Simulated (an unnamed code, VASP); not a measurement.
CdS in VASP and in the unnamed code

```
CELL_PARAMETERS angstrom
0.00000 2.75490 2.75490
2.75490 0.00000 2.75490
2.75490 2.75490 0.00000
ATOMIC_POSITIONS crystal
Cd 0.00000 0.00000 0.00000
S 0.50000 0.50000 0.50000
```

Alike in both runs: task single point; functional RPBE; k mesh 12 × 12 × 12; occupations gaussian, width 0.05 eV; no spin polarisation.

```csv
,VASP,unnamed code
version,VASP 6.6.1,unnamed code
potentials or method,"VASP PAW PBE potentials, release 64 (Cd, S)","scalar-relativistic, plane waves, PAW"
plane-wave cutoff (eV),500,420
valence electrons in the cell,18,26
```

|  | VASP | unnamed code | unnamed code less VASP |
| --- | --- | --- | --- |
| gap on the k mesh at the Fermi level (eV) | 0.37 | 0.38 | +0.013 |
| pressure (GPa) | 2.3 | 2.0 | -0.33 |

VASP's potentials were made for PBE, not for RPBE. The functional is the same, so the differences come from potentials, cutoffs and numerics. VASP's potentials hold 18 valence electrons a cell and the unnamed code's 26, so a difference there can come from the potentials and not from the codes.

Time and hardware:

|  | VASP | unnamed code |
| --- | --- | --- |
| wall time | not given | 6.3 s |
| run on | 1 core | 1 thread |
| processor | AMD EPYC 7R43 (Zen 3) | not recorded |
| launch command | `mpirun -np 1 vasp_std > vasp.out` | `dft run input.yaml --threads 1 --pin off --max-ram 1331MiB --backend cpu --events-out ev --progress --plain --runs-dir out` |

Each run was timed once on a host shared with other jobs, which can slow it. A time includes anything else that the run computed. The unnamed code was a development build. These times show the scale of the cost.
